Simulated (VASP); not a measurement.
# CsNaPt (P4/nmm) in VASP: further runs

Runs on CsNaPt. Level: r2SCAN. Tasks: single point.

Program: VASP 6.6.1. These are calculated values, not measurements. Logs are shortened: lines on timing, memory, paths and dates and some standing lists are left out, and cuts for length are marked.

## 1. The cell of the first run

Symmetry: P4/nmm, No. 129, tetragonal system. The conventional cell has a = 4.717 Å, b = 4.717 Å, c = 7.686 Å, α = 90.00°, β = 90.00°, γ = 90.00°. Pt (site symmetry 4mm) has 4 Na at 2.86 Å and 5 Cs at 3.38 to 3.50 Å within 3.8 Å. Na (site symmetry -4m2) has 4 Pt at 2.86 Å and 4 Na at 3.34 Å and 4 Cs at 3.58 Å within 3.8 Å. Within 4.4 Å of Cs (site symmetry 4mm) lie 6 Pt at 3.38 to 4.30 Å and 4 Na at 3.58 Å and 4 Cs at 4.05 Å.

## 2. Single point, r2SCAN

File POSCAR:

```
CsNaPt
1.0
    4.7167530000      0.0000000000      0.0000000000
    0.0000000000      4.7167530000      0.0000000000
    0.0000000000      0.0000000000      7.6861260000
Pt Na Cs
2 2 2
Direct
    0.2500000000      0.2500000000      0.2100000000
    0.7500000000      0.7500000000      0.7900000000
    0.7500000000      0.2500000000      0.0000000000
    0.2500000000      0.7500000000      0.0000000000
    0.2500000000      0.2500000000      0.6500000000
    0.7500000000      0.7500000000      0.3500000000
```

File INCAR.step1:

```
PREC = Accurate ; ENCUT = 550
ISMEAR = -1 ; SIGMA = 0.1
LREAL = F ; LASPH = T
NELM = 120 ; NBANDS = 35
GGA = PE ; ALGO = Normal
EDIFF = 1E-5 ; LWAVE = T
LCHARG = F ; GGA_COMPAT = F
```

File INCAR.step2:

```
PREC = Accurate ; ENCUT = 550
EDIFF = 1E-6 ; ISMEAR = -1
SIGMA = 0.1 ; LREAL = F
LASPH = T ; NELM = 120
ALGO = Normal ; ISIF = 2
LWAVE = F ; LCHARG = F
METAGGA = R2SCAN ; LMIXTAU = T
NBANDS = 35 ; ISTART = 1
GGA_COMPAT = F
```

File KPOINTS:

```
Automatic mesh
0
Gamma
  4 4 3
```

Potentials or basis: VASP PAW PBE potentials, release 64 (Pt, Na_pv, Cs_sv).

Command:

```console
> cat potpaw_PBE.64/Pt/POTCAR potpaw_PBE.64/Na_pv/POTCAR potpaw_PBE.64/Cs_sv/POTCAR > POTCAR
> cp INCAR.step1 INCAR
> mpirun -np 1 vasp_std > vasp.out
> cp INCAR.step2 INCAR
> mpirun -np 1 vasp_std > vasp.out
```

OUTCAR:

```text
PREC = Accurate
   ENCUT = 550
   EDIFF = 1E-6
   ISMEAR = -1
   LREAL = F
   LASPH = T
   NELM = 120
   ISIF = 2
   METAGGA = R2SCAN
   ISTART = 1

 ion  position               nearest neighbor table
   1  0.250  0.250  0.210-   3 2.86   4 2.86   4 2.86   3 2.86
   2  0.750  0.750  0.790-   3 2.86   4 2.86   3 2.86   4 2.86
   3  0.750  0.250  0.000-   1 2.86   2 2.86   2 2.86   1 2.86
   4  0.250  0.750  0.000-   1 2.86   2 2.86   1 2.86   2 2.86
   5  0.250  0.250  0.650-
   6  0.750  0.750  0.350-

  LATTYP: Found a simple tetragonal cell.
 ALAT       =     4.7167530000
 C/A-ratio  =     1.6295375230

  Lattice vectors:

 A1 = (   4.7167530000,   0.0000000000,   0.0000000000)
 A2 = (   0.0000000000,   4.7167530000,   0.0000000000)
 A3 = (   0.0000000000,   0.0000000000,   7.6861260000)

Analysis of symmetry for initial positions (statically):
=====================================================================
 Subroutine PRICEL returns:
 Original cell was already a primitive cell.

 Routine SETGRP: Setting up the symmetry group for a
 simple tetragonal supercell.

 Subroutine GETGRP returns: Found 16 space group operations
 (whereof  4 operations were pure point group operations)
 out of a pool of 16 trial point group operations.

The static configuration has the point symmetry C_2h.
 The point group associated with its full space group is D_4h.

Analysis of symmetry for dynamics (positions and initial velocities):
=====================================================================
 Subroutine PRICEL returns:
 Original cell was already a primitive cell.

 Routine SETGRP: Setting up the symmetry group for a
 simple tetragonal supercell.

 Subroutine GETGRP returns: Found 16 space group operations
 (whereof  4 operations were pure point group operations)
 out of a pool of 16 trial point group operations.

The dynamic configuration has the point symmetry C_2h.
 The point group associated with its full space group is D_4h.

 Subroutine INISYM returns: Found 16 space group operations
 (whereof  4 operations are pure point group operations),
 and found     1 'primitive' translations

----------------------------------------------------------------------------------------

                                     Primitive cell

  volume of cell :     170.9991

  direct lattice vectors                    reciprocal lattice vectors
     4.716753000  0.000000000  0.000000000     0.212010254  0.000000000  0.000000000
     0.000000000  4.716753000  0.000000000     0.000000000  0.212010254  0.000000000
     0.000000000  0.000000000  7.686126000     0.000000000  0.000000000  0.130104555

  length of vectors
     4.716753000  4.716753000  7.686126000     0.212010254  0.212010254  0.130104555

  position of ions in fractional coordinates (direct lattice)
     0.250000000  0.250000000  0.210000000
     0.750000000  0.750000000  0.790000000
     0.750000000  0.250000000  0.000000000
     0.250000000  0.750000000  0.000000000
     0.250000000  0.250000000  0.650000000
     0.750000000  0.750000000  0.350000000

  ion indices of the primitive-cell ions
   primitive index   ion index
                 1           1
                 2           2
                 3           3
                 4           4
                 5           5
                 6           6

----------------------------------------------------------------------------------------

 KPOINTS: Automatic mesh

Automatic generation of k-mesh.
 Grid dimensions read from file:
 generate k-points for:    4    4    3

 Generating k-lattice:

  Cartesian coordinates                     Fractional coordinates (reciprocal lattice)
     0.053002563  0.000000000  0.000000000     0.250000000  0.000000000  0.000000000
     0.000000000  0.053002563  0.000000000     0.000000000  0.250000000  0.000000000
     0.000000000  0.000000000  0.043368185     0.000000000  0.000000000  0.333333333

  Length of vectors
     0.053002563  0.053002563  0.043368185

  Shift w.r.t. Gamma in fractional coordinates (k-lattice)
     0.000000000  0.000000000  0.000000000

 Subroutine IBZKPT returns following result:
 ===========================================

 Found     12 irreducible k-points:

 Following reciprocal coordinates:
            Coordinates               Weight
  0.000000  0.000000  0.000000      1.000000
  0.250000  0.000000  0.000000      4.000000
  0.500000  0.000000  0.000000      2.000000
  0.250000  0.250000  0.000000      4.000000
  0.500000  0.250000  0.000000      4.000000
  0.500000  0.500000  0.000000      1.000000
  0.000000  0.000000  0.333333      2.000000
  0.250000  0.000000  0.333333      8.000000
  0.500000  0.000000  0.333333      4.000000
  0.250000  0.250000  0.333333      8.000000
  0.500000  0.250000  0.333333      8.000000
  0.500000  0.500000  0.333333      2.000000
   k-points           NKPTS =     12   k-points in BZ     NKDIM =     12   number of bands    NBANDS=     35
   number of dos      NEDOS =    301   number of ions     NIONS =      6
   total plane-waves  NPLWV =  77760
   dimension x,y,z NGX =    36 NGY =   36 NGZ =   60
   dimension x,y,z NGXF=    72 NGYF=   72 NGZF=  120
   ions per type =               2   2   2
   NGX,Y,Z   is equivalent  to a cutoff of  12.69, 12.69, 12.98 a.u.
   NGXF,Y,Z  is equivalent  to a cutoff of  25.38, 25.38, 25.96 a.u.
 SYSTEM =  unknown system
   PREC   = accura    normal or accurate (medium, high low for compatibility)
   ISTART =      1    job   : 0-new  1-cont  2-samecut
   ICHARG =      0    charge: 1-file 2-atom 10-const
   ISPIN  =      1    spin polarized calculation?
   LNONCOLLINEAR =      F non collinear calculations
   LSORBIT =      F    spin-orbit coupling
   LASPH  =      T    aspherical Exc in radial PAW
   ENCUT  =  550.0 eV  40.42 Ry    6.36 a.u.   9.02  9.02 14.70*2*pi/ulx,y,z
   NELM   =    120;   NELMIN=  2; NELMDL=  0     # of ELM steps
   EDIFF  = 0.1E-05   stopping-criterion for ELM
   LREAL  =      F    real-space projection
   EDIFFG = 0.1E-04   stopping-criterion for IOM
   NSW    =      0    number of steps for IOM
   IBRION =     -1    ionic relax: 0-MD 1-quasi-New 2-CG
   NFREE  =      0    steps in history (QN), initial steepest desc. (CG)
   ISIF   =      2    stress and relaxation
   ISYM   =      2    0-nonsym 1-usesym 2-fastsym
   POTIM  = 0.5000    time-step for ionic-motion
   TEBEG  =    0.0;   TEEND  =   0.0 temperature during run
   PSTRESS=    0.0 pullay stress
   NELECT =      52.0000    total number of electrons
   NUPDOWN=      -1.0000    fix difference up-down
   EMIN   =  10.00;   EMAX   =-10.00  energy-range for DOS
   EFERMI =   0.00;   METHOD = LEGACY
   ISMEAR =    -1;   SIGMA  =   0.10  broadening in eV -4-tet -1-fermi 0-gaus
   EFERMI_NEDOS =   21; number of points for ismear=-14 and -15
   IALGO  =     38    algorithm
   IMIX   =      4    mixing-type and parameters
     AMIX     =   0.40;   BMIX     =  1.00
     AMIX_MAG =   1.60;   BMIX_MAG =  1.00
  volume/ion in A,a.u.               =      28.50       192.33
  Fermi-wavevector in a.u.,A,eV,Ry     =   1.100892  2.080384 16.489758  1.211963
  Thomas-Fermi vector in A             =   2.237310
   LORBIT       =      0    0 simple, 1 ext, 2 COOP (PROOUT), +10 PAW based schemes
   METAGGA = R2SCAN    functional components
   LHFCALC =     F    Hartree Fock is set to
   AEXX    =    0.0000 exact exchange contribution
   IVDW    =     0    specifies the selected vdW correction
   LEPSILON=     F    determine dielectric tensor
   LRPA    =     F    only Hartree local field effects (RPA)
 non-spin polarized calculation
  energy-cutoff  :      550.00
  volume of cell :      171.00
 maximum number of plane-waves:      5040
   NGX = 19   NGY = 19   NGZ = 29

 number of electron      52.0000027 magnetization

 Free energy of the ion-electron system (eV)
  ---------------------------------------------------
  ext. energy  EPLUGINS =         0.00000000
  ---------------------------------------------------
  free energy    TOTEN  =      -160.69785154 eV

  energy without entropy =     -160.69766772  energy(sigma->0) =     -160.69775963

 E-fermi :   3.2001     XC(G=0):  -9.5060

 val. band max:        2.1230980387   @ k =   0.5000   0.2500   0.0000
 cond. band min:       4.0724061593   @ k =   0.0000   0.0000   0.3333
 fundamental gap:      1.9493081206
 Fermi energy:         3.2000815577

 k-point     1 :       0.0000    0.0000    0.0000
  band No.  band energies     occupation
      1     -21.4733      2.00000
      2     -21.4674      2.00000
      3     -21.4674      2.00000
      4     -21.4563      2.00000
      5     -21.4144      2.00000
      6     -21.4144      2.00000
[... 27 lines left out ...]
     34       8.3527      0.00000
     35       8.6782      0.00000

 k-point     2 :       0.2500    0.0000    0.0000
  band No.  band energies     occupation
      1     -21.4702      2.00000
      2     -21.4609      2.00000
      3     -21.4596      2.00000
      4     -21.4582      2.00000
      5     -21.4235      2.00000
      6     -21.4222      2.00000
[... 27 lines left out ...]
     34       8.1722      0.00000
     35       8.5754      0.00000

 k-point     3 :       0.5000    0.0000    0.0000
  band No.  band energies     occupation
      1     -21.4636      2.00000
      2     -21.4636      2.00000
      3     -21.4434      2.00000
      4     -21.4434      2.00000
      5     -21.4409      2.00000
      6     -21.4409      2.00000
[... 27 lines left out ...]
     34       8.7740      0.00000
     35       9.0475      0.00000
[... 267 lines left out ...]
 k-point    11 :       0.5000    0.2500    0.3333
  band No.  band energies     occupation
      1     -21.4668      2.00000
      2     -21.4668      2.00000
      3     -21.4629      2.00000
      4     -21.4629      2.00000
      5     -21.4185      2.00000
      6     -21.4185      2.00000
[... 27 lines left out ...]
     34       7.0636      0.00000
     35       9.9804      0.00000

 k-point    12 :       0.5000    0.5000    0.3333
  band No.  band energies     occupation
      1     -21.4773      2.00000
      2     -21.4773      2.00000
      3     -21.4623      2.00000
      4     -21.4623      2.00000
      5     -21.4091      2.00000
      6     -21.4091      2.00000
[... 27 lines left out ...]
     34       7.2575      0.00000
     35      10.0872      0.00000

------------------------ aborting loop because EDIFF is reached ----------------------------------------

  FORCE on cell =-STRESS in cart. coord.  units (eV):
  Direction    XX          YY          ZZ          XY          YZ          ZX
  --------------------------------------------------------------------------------------
  -------------------------------------------------------------------------------------
  Total        2.2979872      2.2979872      2.8091312      0.0000000     -0.0000000      0.0000000
  in kB       21.5310110     21.5310110     26.3201789      0.0000000     -0.0000000      0.0000000
  external PRESSURE =      23.1274003 kB  Pullay stress =       0.0000000 kB

 VOLUME and BASIS-vectors are now :
 -----------------------------------------------------------------------------
  energy-cutoff  :      550.00
  volume of cell :      171.00
      direct lattice vectors                 reciprocal lattice vectors
     4.716753000  0.000000000  0.000000000     0.212010254  0.000000000  0.000000000
     0.000000000  4.716753000  0.000000000     0.000000000  0.212010254  0.000000000
     0.000000000  0.000000000  7.686126000     0.000000000  0.000000000  0.130104555

 POSITION                                       TOTAL-FORCE (eV/Angst)
 -----------------------------------------------------------------------------------
      1.17919      1.17919      1.61409         0.000000      0.000000      0.080695
      3.53756      3.53756      6.07204         0.000000      0.000000     -0.080695
      3.53756      1.17919      0.00000        -0.000000      0.000000      0.000000
      1.17919      3.53756      0.00000        -0.000000      0.000000      0.000000
      1.17919      1.17919      4.99598         0.000000      0.000000     -0.061135
      3.53756      3.53756      2.69014         0.000000      0.000000      0.061135
 -----------------------------------------------------------------------------------
    total drift:                                0.000000      0.000000      0.000000

  FREE ENERGIE OF THE ION-ELECTRON SYSTEM (eV)
  ---------------------------------------------------
  free  energy   TOTEN  =      -160.6978515440 eV

  energy  without entropy=     -160.6976677198  energy(sigma->0) =     -160.69775963
```

Run time: 3.3 min. Hardware: 1 thread of Intel Xeon Platinum 8375C at 2.90GHz (Ice Lake), shared host; peak memory 0.33 GiB.

What came out:

```yaml
Free_energy: -160.6979 eV
Pressure: 2.3 GPa
Largest_force: 0.081 eV/Å
Band_gap_on_the_k_mesh: 1.95 eV (least direct gap 2.03 eV)
```

Forces in eV/Å, atoms in the order of the input:
```
Pt   0.000  0.000  0.081
Pt   0.000  0.000 -0.081
Na   0.000  0.000  0.000
Na   0.000  0.000  0.000
Cs   0.000  0.000 -0.061
Cs   0.000  0.000  0.061
```

Stress tensor (GPa, compression positive):
```
2.15 0.00 0.00
0.00 2.15 0.00
0.00 0.00 2.63
```

Levels at points of the mesh, in eV from the valence-band top:
| k point | band 23 | band 24 | band 25 | band 26 | band 27 | band 28 | band 29 | band 30 |
| --- | --- | --- | --- | --- | --- | --- | --- | --- |
| (0.00, 0.00, 0.00) | -0.26 | -0.26 | -0.12 | -0.12 | 2.57 | 3.80 | 4.99 | 4.99 |
| (0.50, 0.00, 0.00) | -0.04 | -0.04 | -0.02 | -0.02 | 2.24 | 2.24 | 4.31 | 4.31 |
| (0.50, 0.50, 0.00) | -0.09 | -0.09 | -0.04 | -0.04 | 2.97 | 2.97 | 3.99 | 3.99 |

Caveat: the PAW data sets were made with another functional, which shifts forces and pressure a little; spin-orbit coupling is left out, which moves the levels of the heavy elements. A k mesh can miss the band edges.

## 3. Single point, r2SCAN

POSCAR is that of step 2.

File INCAR.step1:

```
SYSTEM = CsNaPt
  PREC = Accurate
  ENCUT = 550
  ISMEAR = -1
  SIGMA = 0.1
  LREAL = .FALSE.
  LASPH = .TRUE.
  NELM = 120
  NBANDS = 35
  GGA = PE
  ALGO = Normal
  EDIFF = 1E-5
  LWAVE = .TRUE.
  LCHARG = .FALSE.
  GGA_COMPAT = .FALSE.
```

File INCAR.step2:

```
SYSTEM = CsNaPt
  PREC = Accurate
  ENCUT = 550
  EDIFF = 1E-6
  ISMEAR = -1
  SIGMA = 0.1
  LREAL = .FALSE.
  LASPH = .TRUE.
  NELM = 120
  ALGO = Normal
  ISIF = 2
  LWAVE = .FALSE.
  LCHARG = .FALSE.
  METAGGA = R2SCAN
  LMIXTAU = .TRUE.
  NBANDS = 35
  ISTART = 1
  GGA_COMPAT = .FALSE.
```

File KPOINTS:

```
Automatic mesh
0
G
  4 4 3
  0 0 0
```

Potentials or basis: VASP PAW PBE potentials, release 64 (Pt, Na_pv, Cs_sv).

Command:

```console
> cat potpaw_PBE.64/Pt/POTCAR potpaw_PBE.64/Na_pv/POTCAR potpaw_PBE.64/Cs_sv/POTCAR > POTCAR
> cp INCAR.step1 INCAR
> mpirun -np 1 vasp_std > vasp.out
> cp INCAR.step2 INCAR
> mpirun -np 1 vasp_std > vasp.out
```

Run time: 3.2 min. Hardware: 1 thread of Intel Xeon Platinum 8375C at 2.90GHz (Ice Lake), shared host; peak memory 0.33 GiB.

Results (log left out):

```yaml
Free_energy: -160.6979 eV
Pressure: 2.3 GPa
Largest_force: 0.081 eV/Å
Band_gap_on_the_k_mesh: 1.95 eV (least direct gap 2.03 eV)
```

Forces in eV/Å, atoms in the order of the input:
```
Pt   0.000  0.000  0.081
Pt   0.000  0.000 -0.081
Na   0.000  0.000  0.000
Na   0.000  0.000  0.000
Cs   0.000  0.000 -0.061
Cs   0.000  0.000  0.061
```

Stress tensor (GPa, compression positive):
```
2.15 0.00 0.00
0.00 2.15 0.00
0.00 0.00 2.63
```

Levels at points of the mesh, in eV from the valence-band top:
```
           k point  band 22  band 23  band 24  band 25  band 26  band 27  band 28  band 29  band 30  band 31
(0.00, 0.00, 0.00)    -0.37    -0.26    -0.26    -0.12    -0.12     2.57     3.80     4.99     4.99     5.16
(0.50, 0.00, 0.00)    -0.24    -0.04    -0.04    -0.02    -0.02     2.24     2.24     4.31     4.31     4.41
(0.50, 0.50, 0.00)    -0.13    -0.09    -0.09    -0.04    -0.04     2.97     2.97     3.99     3.99     4.43
```

Caveat: the PAW data sets were made with another functional, which shifts forces and pressure a little; spin-orbit coupling is left out, which moves the levels of the heavy elements. A k mesh can miss the band edges.
